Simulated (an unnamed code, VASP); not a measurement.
## One calculation of WSe2, two programs

```
CELL_PARAMETERS angstrom
3.27058 0.00000 0.00000
-1.63529 2.83241 0.00000
0.00000 0.00000 23.98700
ATOMIC_POSITIONS crystal
W 0.49749 0.33333 0.12609
W 0.33333 0.66667 0.86238
Se 0.33333 0.66667 0.20734
Se 0.66667 0.33333 0.93219
Se 0.33333 0.66667 0.06781
Se 0.66667 0.33333 0.79266
```

Alike in both runs: task single point; functional PBEsol; k mesh 9 × 9 × 2; occupations methfessel-paxton of order 1, width 0.05 eV; no spin polarisation.

```csv
,VASP,unnamed code
version,VASP 6.6.1,unnamed code
potentials or method,"VASP PAW PBE potentials, release 64 (W_sv, Se)","scalar-relativistic, plane waves, PAW"
plane-wave cutoff (eV),500,420
valence electrons in the cell,52,92
```

VASP gave:

| Item | Value |
| --- | --- |
| gap on the k mesh at the Fermi level (eV) | none |
| rms of the force components (eV/Å) | 4.987 |

Question: Estimate the unnamed code's values.

Answer: gap on the k mesh at the Fermi level (eV): none; rms of the force components (eV/Å): 4.964.

VASP's potentials were made for PBE, not for PBEsol, and the unnamed code warns of the same on its side. Atom by atom the forces differ by 0.036 eV/Å (rms over components). A gap of «none» marks a metal or a gap that the smearing closes. VASP's potentials hold 52 valence electrons a cell and the unnamed code's 92, so a difference there can come from the potentials and not from the codes.

Neither program's run includes spin-orbit coupling.

Run times:

- unnamed code: 94 s of wall time on 2 threads of an Arm Neoverse N1, started by `dft run input.yaml --threads 2 --pin off --max-ram 4096MiB --backend cpu --events-out ev --progress --plain --runs-dir out`.

Each time is that of a single run on a host shared with other jobs, which can slow it. A time includes anything else that the run computed. The unnamed code was a development build.
